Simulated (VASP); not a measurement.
Input of a VASP 6.6.1 run:

Contents of INCAR:

```
SYSTEM = I
ALGO = Normal ; EDIFF = 1E-7
ENCUT = 520 ; GGA = CA
ISIF = 2 ; ISMEAR = -1
LASPH = .True. ; LCHARG = .True.
LELF = .True. ; LREAL = .False.
LVHAR = .True. ; LWAVE = .False.
NBANDS = 14 ; NELM = 100
PREC = Accurate ; SIGMA = 0.05
```

The input KPOINTS:

```
k-points
0
Gamma
  8 8 8
  0 0 0
```

File POSCAR:

```
I
1.0
    0.0000000000      3.4897660234      3.4897660234
    3.4897660234      0.0000000000      3.4897660234
    3.4897660234      3.4897660234      0.0000000000
I
2
Direct
   -0.2825000000     -0.0725000000     -0.0725000000
    0.2825000000      0.0725000000      0.0725000000
```

Potentials or basis: VASP PAW LDA potentials, release 64 (I).

The run is started by

```bash
$ cat potpaw_LDA.64/I/POTCAR > POTCAR
$ mpirun -np 1 vasp_std > vasp.out
```

(1) What does it give for the band gap on the k mesh?

(2) Estimate the largest force.

(3) Predict the pressure.

## Answers

(1) 0.68 eV (least direct gap 1.29 eV).

(2) 84.230 eV/Å.

(3) 95.6 GPa.

Caveat: the cell differs from its parent crystal (shortest bond scaled by 0.58); atoms lie so close that the PAW spheres overlap strongly, which falsifies energies and pressures; the cell stands under pressure; spin-orbit coupling is left out, which moves the levels of the heavy elements; forces of over 1 eV/Å act on the atoms, so gaps and moduli don't describe the material at rest.

Time and hardware: the LDA single point behind this (2 atoms in its input) took 78 s on one MPI rank of Intel Xeon 8481C. The host was shared with other jobs.
